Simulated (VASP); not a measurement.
# Pd (Fm-3m) in VASP: notebook

Runs on Pd. Level: PBE. Tasks: single point.

Program: VASP 6.6.1. These are calculated values, not measurements. Logs are shortened: lines on timing, memory, paths and dates and some standing lists are left out, and cuts for length are marked.

### 1 The cell of the first run

It takes space group Fm-3m (No. 225, cubic). Conventional cell: a = 3.893 Å, b = 3.893 Å, c = 3.893 Å, α = 90.00°, β = 90.00°, γ = 90.00°. Pd (site symmetry m-3m) has 12 Pd at 2.75 Å within 3.6 Å.

### 2 Single point, PBE

Input file INCAR:

```
SYSTEM = Pd
PREC = Accurate
ENCUT = 500
EDIFF = 1E-6
ISMEAR = 0
SIGMA = 0.05
LREAL = .FALSE.
LASPH = .TRUE.
NELM = 120
ALGO = Normal
ISIF = 2
LWAVE = .FALSE.
LCHARG = .FALSE.
GGA = PE
NBANDS = 11
GGA_COMPAT = .FALSE.
```

Input file KPOINTS:

```
Automatic mesh
0
G
  18 18 18
  0 0 0
```

Input file POSCAR:

```
Pd
1.0
    0.0000000000      1.9465000000      1.9465000000
    1.9465000000      0.0000000000      1.9465000000
    1.9465000000      1.9465000000      0.0000000000
Pd
1
Direct
    0.0000000000      0.0000000000      0.0000000000
```

Potentials or basis: VASP PAW PBE potentials, release 64 (Pd).

On the command line:

```bash
cat potpaw_PBE.64/Pd/POTCAR > POTCAR
mpirun -np 1 vasp_std > vasp.out
```

OUTCAR:

```text
SYSTEM = Pd
   PREC = Accurate
   ENCUT = 500
   EDIFF = 1E-6
   ISMEAR = 0
   LREAL = .FALSE.
   LASPH = .TRUE.
   NELM = 120
   ISIF = 2
   GGA = PE

 ion  position               nearest neighbor table
   1  0.000  0.000  0.000-

  LATTYP: Found a face centered cubic cell.
 ALAT       =     3.8930000000

  Lattice vectors:

 A1 = (   0.0000000000,   1.9465000000,   1.9465000000)
 A2 = (   1.9465000000,   0.0000000000,   1.9465000000)
 A3 = (   1.9465000000,   1.9465000000,   0.0000000000)

Analysis of symmetry for initial positions (statically):
=====================================================================
 Subroutine PRICEL returns:
 Original cell was already a primitive cell.

 Routine SETGRP: Setting up the symmetry group for a
 face centered cubic supercell.

 Subroutine GETGRP returns: Found 48 space group operations
 (whereof 48 operations were pure point group operations)
 out of a pool of 48 trial point group operations.

The static configuration has the point symmetry O_h .

Analysis of symmetry for dynamics (positions and initial velocities):
=====================================================================
 Subroutine PRICEL returns:
 Original cell was already a primitive cell.

 Routine SETGRP: Setting up the symmetry group for a
 face centered cubic supercell.

 Subroutine GETGRP returns: Found 48 space group operations
 (whereof 48 operations were pure point group operations)
 out of a pool of 48 trial point group operations.

The dynamic configuration has the point symmetry O_h .

 Subroutine INISYM returns: Found 48 space group operations
 (whereof 48 operations are pure point group operations),
 and found     1 'primitive' translations

----------------------------------------------------------------------------------------

                                     Primitive cell

  volume of cell :      14.7500

  direct lattice vectors                    reciprocal lattice vectors
     0.000000000  1.946500000  1.946500000    -0.256871307  0.256871307  0.256871307
     1.946500000  0.000000000  1.946500000     0.256871307 -0.256871307  0.256871307
     1.946500000  1.946500000  0.000000000     0.256871307  0.256871307 -0.256871307

  length of vectors
     2.752766699  2.752766699  2.752766699     0.444914156  0.444914156  0.444914156

  position of ions in fractional coordinates (direct lattice)
     0.000000000  0.000000000  0.000000000

  ion indices of the primitive-cell ions
   primitive index   ion index
                 1           1

----------------------------------------------------------------------------------------

 KPOINTS: Automatic mesh

Automatic generation of k-mesh.
 Grid dimensions read from file:
 generate k-points for:   18   18   18

 Generating k-lattice:

  Cartesian coordinates                     Fractional coordinates (reciprocal lattice)
    -0.014270628  0.014270628  0.014270628     0.055555556  0.000000000  0.000000000
     0.014270628 -0.014270628  0.014270628     0.000000000  0.055555556  0.000000000
     0.014270628  0.014270628 -0.014270628     0.000000000  0.000000000  0.055555556

  Length of vectors
     0.024717453  0.024717453  0.024717453

  Shift w.r.t. Gamma in fractional coordinates (k-lattice)
     0.000000000  0.000000000  0.000000000

 Subroutine IBZKPT returns following result:
 ===========================================

 Found    195 irreducible k-points:

 Following reciprocal coordinates:
            Coordinates               Weight
  0.000000  0.000000  0.000000      1.000000
  0.055556  0.000000  0.000000      8.000000
  0.111111  0.000000  0.000000      8.000000
  0.166667  0.000000  0.000000      8.000000
  0.222222  0.000000  0.000000      8.000000
  0.277778  0.000000  0.000000      8.000000
[... 16 lines left out ...]
 -0.277778  0.055556  0.000000     24.000000
 -0.222222  0.055556  0.000000     24.000000
 [... further k-points ...]
   k-points           NKPTS =    195   k-points in BZ     NKDIM =    195   number of bands    NBANDS=     11
   number of dos      NEDOS =    301   number of ions     NIONS =      1
   total plane-waves  NPLWV =   8000
   dimension x,y,z NGX =    20 NGY =   20 NGZ =   20
   dimension x,y,z NGXF=    40 NGYF=   40 NGZF=   40
   ions per type =               1
   NGX,Y,Z   is equivalent  to a cutoff of  12.08, 12.08, 12.08 a.u.
   NGXF,Y,Z  is equivalent  to a cutoff of  24.16, 24.16, 24.16 a.u.
 SYSTEM =  Pd
   PREC   = accura    normal or accurate (medium, high low for compatibility)
   ISTART =      0    job   : 0-new  1-cont  2-samecut
   ICHARG =      2    charge: 1-file 2-atom 10-const
   ISPIN  =      1    spin polarized calculation?
   LNONCOLLINEAR =      F non collinear calculations
   LSORBIT =      F    spin-orbit coupling
   LASPH  =      T    aspherical Exc in radial PAW
   ENCUT  =  500.0 eV  36.75 Ry    6.06 a.u.   5.02  5.02  5.02*2*pi/ulx,y,z
   NELM   =    120;   NELMIN=  2; NELMDL= -5     # of ELM steps
   EDIFF  = 0.1E-05   stopping-criterion for ELM
   LREAL  =      F    real-space projection
   EDIFFG = 0.1E-04   stopping-criterion for IOM
   NSW    =      0    number of steps for IOM
   IBRION =     -1    ionic relax: 0-MD 1-quasi-New 2-CG
   NFREE  =      0    steps in history (QN), initial steepest desc. (CG)
   ISIF   =      2    stress and relaxation
   ISYM   =      2    0-nonsym 1-usesym 2-fastsym
   POTIM  = 0.5000    time-step for ionic-motion
   TEBEG  =    0.0;   TEEND  =   0.0 temperature during run
   PSTRESS=    0.0 pullay stress
   NELECT =      10.0000    total number of electrons
   NUPDOWN=      -1.0000    fix difference up-down
   EMIN   =  10.00;   EMAX   =-10.00  energy-range for DOS
   EFERMI =   0.00;   METHOD = LEGACY
   ISMEAR =     0;   SIGMA  =   0.05  broadening in eV -4-tet -1-fermi 0-gaus
   EFERMI_NEDOS =   21; number of points for ismear=-14 and -15
   IALGO  =     38    algorithm
   IMIX   =      4    mixing-type and parameters
     AMIX     =   0.40;   BMIX     =  1.00
     AMIX_MAG =   1.60;   BMIX_MAG =  1.00
  volume/ion in A,a.u.               =      14.75        99.54
  Fermi-wavevector in a.u.,A,eV,Ry     =   1.438171  2.717748 28.141404  2.068335
  Thomas-Fermi vector in A             =   2.557167
   LORBIT       =      0    0 simple, 1 ext, 2 COOP (PROOUT), +10 PAW based schemes
   GGA     = PE    functional components
   LHFCALC =     F    Hartree Fock is set to
   AEXX    =    0.0000 exact exchange contribution
   IVDW    =     0    specifies the selected vdW correction
   LEPSILON=     F    determine dielectric tensor
   LRPA    =     F    only Hartree local field effects (RPA)
 non-spin polarized calculation
 Gauss-broadening in eV      SIGMA  =   0.05
  energy-cutoff  :      500.00
  volume of cell :       14.75
 maximum number of plane-waves:       388
   NGX =  9   NGY =  9   NGZ =  9

 number of electron      10.0000000 magnetization

 number of electron       9.9999999 magnetization

 Free energy of the ion-electron system (eV)
  ---------------------------------------------------
  ext. energy  EPLUGINS =         0.00000000
  ---------------------------------------------------
  free energy    TOTEN  =        -5.21013187 eV

  energy without entropy =       -5.20678155  energy(sigma->0) =       -5.20845671

 E-fermi :   9.7766     XC(G=0): -13.1850

 val. band max:        9.7622880611   @ k =   0.5000   0.2778   0.0556
 cond. band min:       9.7766188854   @ k =   0.5000   0.1111   0.0000
 fundamental gap:      0.0143308243
 Fermi energy:         9.7765950954

 k-point     1 :       0.0000    0.0000    0.0000
  band No.  band energies     occupation
      1       2.6436      2.00000
      2       6.9435      2.00000
      3       6.9435      2.00000
      4       6.9435      2.00000
      5       8.5547      2.00000
      6       8.5547      2.00000
      7      26.9756      0.00000
      8      31.7543      0.00000
      9      31.7543      0.00000
     10      31.7543      0.00000
     11      36.0096      0.00000

 k-point     2 :       0.0556    0.0000    0.0000
  band No.  band energies     occupation
      1       2.7560      2.00000
      2       6.9032      2.00000
      3       6.9827      2.00000
      4       6.9827      2.00000
      5       8.5356      2.00000
      6       8.5356      2.00000
      7      27.0960      0.00000
      8      30.9929      0.00000
      9      31.8837      0.00000
     10      31.8837      0.00000
     11      36.0576      0.00000

 k-point     3 :       0.1111    0.0000    0.0000
  band No.  band energies     occupation
      1       3.0810      2.00000
      2       6.8028      2.00000
      3       7.0852      2.00000
      4       7.0852      2.00000
      5       8.4957      2.00000
      6       8.4957      2.00000
      7      27.3639      0.00000
      8      29.4548      0.00000
      9      32.2514      0.00000
     10      32.2514      0.00000
     11      36.2013      0.00000

 k-point     4 :       0.1667    0.0000    0.0000
  band No.  band energies     occupation
      1       3.5712      2.00000
      2       6.7095      2.00000
      3       7.2000      2.00000
      4       7.2000      2.00000
      5       8.4900      2.00000
      6       8.4900      2.00000
      7      27.0426      0.00000
      8      28.2871      0.00000
      9      32.7857      0.00000
     10      32.7857      0.00000
     11      36.0515      0.00000

 k-point     5 :       0.2222    0.0000    0.0000
  band No.  band energies     occupation
      1       4.1079      2.00000
      2       6.7632      2.00000
      3       7.2494      2.00000
      4       7.2494      2.00000
      5       8.5971      2.00000
      6       8.5971      2.00000
      7      25.3093      0.00000
      8      28.1540      0.00000
      9      33.3081      0.00000
     10      33.3081      0.00000
     11      35.5293      0.00000
[... 211 lines left out ...]
 k-point    21 :      -0.3889    0.0556    0.0000
  band No.  band energies     occupation
      1       4.6216      2.00000
      2       6.9238      2.00000
      3       7.0168      2.00000
      4       8.8368      2.00000
      5       9.4138      2.00000
      6      10.4771      0.00000
      7      18.7723      0.00000
      8      26.6916      0.00000
      9      30.4298      0.00000
     10      31.7976      0.00000
     11      36.0755      0.00000

 k-point    22 :      -0.3333    0.0556    0.0000
  band No.  band energies     occupation
      1       4.6729      2.00000
      2       7.0281      2.00000
      3       7.1106      2.00000
      4       8.0873      2.00000
      5       9.0792      2.00000
      6       9.8116      0.32172
      7      20.6317      0.00000
      8      27.1120      0.00000
      9      30.9059      0.00000
     10      32.9825      0.00000
     11      35.8466      0.00000

 k-point    23 :      -0.2778    0.0556    0.0000
  band No.  band energies     occupation
      1       4.6334      2.00000
      2       7.0915      2.00000
      3       7.2228      2.00000
      4       7.3187      2.00000
      5       8.7234      2.00000
      6       9.3299      2.00000
      7      22.6696      0.00000
      8      27.6191      0.00000
      9      31.5386      0.00000
     10      34.4459      0.00000
     11      34.9253      0.00000

 k-point    24 :      -0.2222    0.0556    0.0000
  band No.  band energies     occupation
      1       4.3540      2.00000
      2       6.7240      2.00000
      3       7.2684      2.00000
      4       7.3021      2.00000
      5       8.4351      2.00000
      6       8.9615      2.00000
      7      24.7158      0.00000
      8      28.0279      0.00000
      9      31.9946      0.00000
     10      34.3701      0.00000
     11      34.7600      0.00000

 [... further k-points ...]

------------------------ aborting loop because EDIFF is reached ----------------------------------------

  FORCE on cell =-STRESS in cart. coord.  units (eV):
  Direction    XX          YY          ZZ          XY          YZ          ZX
  --------------------------------------------------------------------------------------
  -------------------------------------------------------------------------------------
  Total        0.6164188      0.6164188      0.6164188      0.0000000      0.0000000     -0.0000000
  in kB       66.9565719     66.9565719     66.9565719      0.0000000      0.0000000     -0.0000000
  external PRESSURE =      66.9565719 kB  Pullay stress =       0.0000000 kB

 VOLUME and BASIS-vectors are now :
 -----------------------------------------------------------------------------
  energy-cutoff  :      500.00
  volume of cell :       14.75
      direct lattice vectors                 reciprocal lattice vectors
     0.000000000  1.946500000  1.946500000    -0.256871307  0.256871307  0.256871307
     1.946500000  0.000000000  1.946500000     0.256871307 -0.256871307  0.256871307
     1.946500000  1.946500000  0.000000000     0.256871307  0.256871307 -0.256871307

 POSITION                                       TOTAL-FORCE (eV/Angst)
 -----------------------------------------------------------------------------------
      0.00000      0.00000      0.00000         0.000000      0.000000      0.000000
 -----------------------------------------------------------------------------------
    total drift:                                0.000000      0.000000     -0.000000

  FREE ENERGIE OF THE ION-ELECTRON SYSTEM (eV)
  ---------------------------------------------------
  free  energy   TOTEN  =        -5.2101318682 eV

  energy  without entropy=       -5.2067815488  energy(sigma->0) =       -5.20845671
```

It took 26 s on 1 thread of Intel Xeon (Emerald Rapids), shared host; peak memory 0.14 GiB.

What came out:

| Property | Result |
| --- | --- |
| Free energy | -5.2101 eV |
| Pressure | 6.7 GPa |
| Band gap on the k mesh | zero (bands 5 and 6 overlap by 1.58 eV) |

Caveat: the cell stands under pressure.

### 3 Single point, PBE, non-collinear spin, zero start, spin-orbit coupling

Input file INCAR:

```
SYSTEM = Pd
PREC = Accurate
ENCUT = 500
EDIFF = 1E-6
ISMEAR = 0
SIGMA = 0.05
LREAL = .False.
LASPH = .True.
NELM = 200
ALGO = Normal
ISIF = 2
LWAVE = .False.
LCHARG = .False.
MAGMOM = 0 0 0
LORBIT = 11
LSORBIT = .True.
GGA_COMPAT = .False.
LORBMOM = .True.
LMAXMIX = 4
GGA = PE
NBANDS = 21
```

Input file KPOINTS:

```
regular mesh
0
Gamma
  18 18 18
  0 0 0
```

POSCAR is that of step 2.

Potentials or basis: VASP PAW PBE potentials, release 64 (Pd).

On the command line:

```bash
cat potpaw_PBE.64/Pd/POTCAR > POTCAR
mpirun -np 1 vasp_ncl > vasp.out
```

OUTCAR:

```text
SYSTEM = Pd
   PREC = Accurate
   ENCUT = 500
   EDIFF = 1E-6
   ISMEAR = 0
   LREAL = .False.
   LASPH = .True.
   NELM = 200
   ISIF = 2
   LORBIT = 11
   LSORBIT = .True.
   GGA = PE

 ion  position               nearest neighbor table
   1  0.000  0.000  0.000-

  LATTYP: Found a face centered cubic cell.
 ALAT       =     3.8930000000

  Lattice vectors:

 A1 = (   0.0000000000,   1.9465000000,   1.9465000000)
 A2 = (   1.9465000000,   0.0000000000,   1.9465000000)
 A3 = (   1.9465000000,   1.9465000000,   0.0000000000)

Analysis of symmetry for initial positions (statically):
=====================================================================
 Subroutine PRICEL returns:
 Original cell was already a primitive cell.

 Routine SETGRP: Setting up the symmetry group for a
 face centered cubic supercell.

 Subroutine GETGRP returns: Found 48 space group operations
 (whereof 48 operations were pure point group operations)
 out of a pool of 48 trial point group operations.

The static configuration has the point symmetry O_h .

Analysis of symmetry for dynamics (positions and initial velocities):
=====================================================================
 Subroutine PRICEL returns:
 Original cell was already a primitive cell.

 Routine SETGRP: Setting up the symmetry group for a
 face centered cubic supercell.

[... 781 lines left out ...]
  energy  without entropy=       -5.2499737800  energy(sigma->0) =       -5.25155880

 orbital moment (x)

 # of ion     p       d       tot
 ----------------------------------------
  1         0.000  -0.000  -0.000
 ----------------------------------------
            0.000  -0.000  -0.000

 orbital moment (y)

 # of ion     p       d       tot
 ----------------------------------------
  1         0.000   0.000   0.000
 ----------------------------------------
            0.000   0.000   0.000

 orbital moment (z)

 # of ion     p       d       tot
 ----------------------------------------
  1         0.000   0.000   0.000
 ----------------------------------------
            0.000   0.000   0.000

 Spin-Orbit-Coupling matrix elements

 Ion:    1  E_soc:     -0.0858445
 l=   1
     0.0000000    -0.0025164    -0.0025164
    -0.0025164     0.0000000    -0.0025164
    -0.0025164    -0.0025164     0.0000000
 l=   2
     0.0000000    -0.0023653     0.0000000    -0.0023653    -0.0094258
    -0.0023653     0.0000000    -0.0070693    -0.0023653    -0.0023564
     0.0000000    -0.0070693     0.0000000    -0.0070693     0.0000000
    -0.0023653    -0.0023653    -0.0070693     0.0000000    -0.0023564
    -0.0094258    -0.0023564     0.0000000    -0.0023564     0.0000000
 l=   3
     0.0000000     0.0000000     0.0000000     0.0000000     0.0000000     0.0000000     0.0000000
     0.0000000     0.0000000     0.0000000     0.0000000     0.0000000     0.0000000     0.0000000
     0.0000000     0.0000000     0.0000000     0.0000000     0.0000000     0.0000000     0.0000000
     0.0000000     0.0000000     0.0000000     0.0000000     0.0000000     0.0000000     0.0000000
     0.0000000     0.0000000     0.0000000     0.0000000     0.0000000     0.0000000     0.0000000
     0.0000000     0.0000000     0.0000000     0.0000000     0.0000000     0.0000000     0.0000000
     0.0000000     0.0000000     0.0000000     0.0000000     0.0000000     0.0000000     0.0000000

 total charge

# of ion       s       p       d       tot
------------------------------------------
    1        0.491   0.478   8.472   9.441

 magnetization (x)

# of ion       s       p       d       tot
------------------------------------------
    1       -0.000   0.000   0.000  -0.000

 magnetization (y)

# of ion       s       p       d       tot
------------------------------------------
    1        0.000   0.000   0.000   0.000

 magnetization (z)

# of ion       s       p       d       tot
------------------------------------------
    1       -0.000   0.000   0.000  -0.000
```

OSZICAR:

```text
N       E                     dE             d eps       ncg     rms          rms(c)
DAV:   1     0.570747062665E+02    0.57075E+02   -0.46987E+03  8190   0.886E+02
DAV:   2    -0.417943007441E+01   -0.61254E+02   -0.57091E+02  9245   0.226E+02
DAV:   3    -0.552416213182E+01   -0.13447E+01   -0.13291E+01  9465   0.351E+01
DAV:   4    -0.553356591802E+01   -0.94038E-02   -0.94018E-02  9906   0.295E+00
DAV:   5    -0.553371322813E+01   -0.14731E-03   -0.14731E-03 10317   0.376E-01    0.788E+00
DAV:   6    -0.526810877960E+01    0.26560E+00   -0.41278E-01  9965   0.887E+00    0.390E+00
DAV:   7    -0.525699430387E+01    0.11114E-01   -0.13067E-02 10685   0.107E+00    0.202E+00
DAV:   8    -0.525313892694E+01    0.38554E-02   -0.11769E-03 10091   0.314E-01    0.385E-01
DAV:   9    -0.525314367441E+01   -0.47475E-05   -0.20006E-05 10982   0.472E-02    0.349E-02
DAV:  10    -0.525314382635E+01   -0.15195E-06   -0.70739E-06 10158   0.344E-02
   1 F= -.52531438E+01 E0= -.52515588E+01  d E =-.317005E-02  mag=     0.0000    -0.0000    -0.0000
```

stdout:

```text
POSCAR found type information on POSCAR Pd
 POSCAR found :  1 types and       1 ions
 scaLAPACK will be used
 LDA part: xc-table for (Slater+PW92), standard interpolation
 POSCAR, INCAR and KPOINTS ok, starting setup
 FFT: planning ... GRIDC
 FFT: planning ... GRID_SOFT
 FFT: planning ... GRID
 WAVECAR not read
 entering main loop
```

It took 1.8 min on 1 thread of Intel Xeon (Emerald Rapids), shared host; peak memory 0.22 GiB.

Results:

```yaml
Free_energy: -5.2531 eV
Pressure: 7.0 GPa
Net_moment: 0.00 μB per cell
Valence_electrons_inside_the_program's_atomic_spheres: Pd 9.44
```

Moments on the atoms (μB; x, y, z):
```
Pd  0.00 0.00 0.00
```

Caveat: the cell stands under pressure.
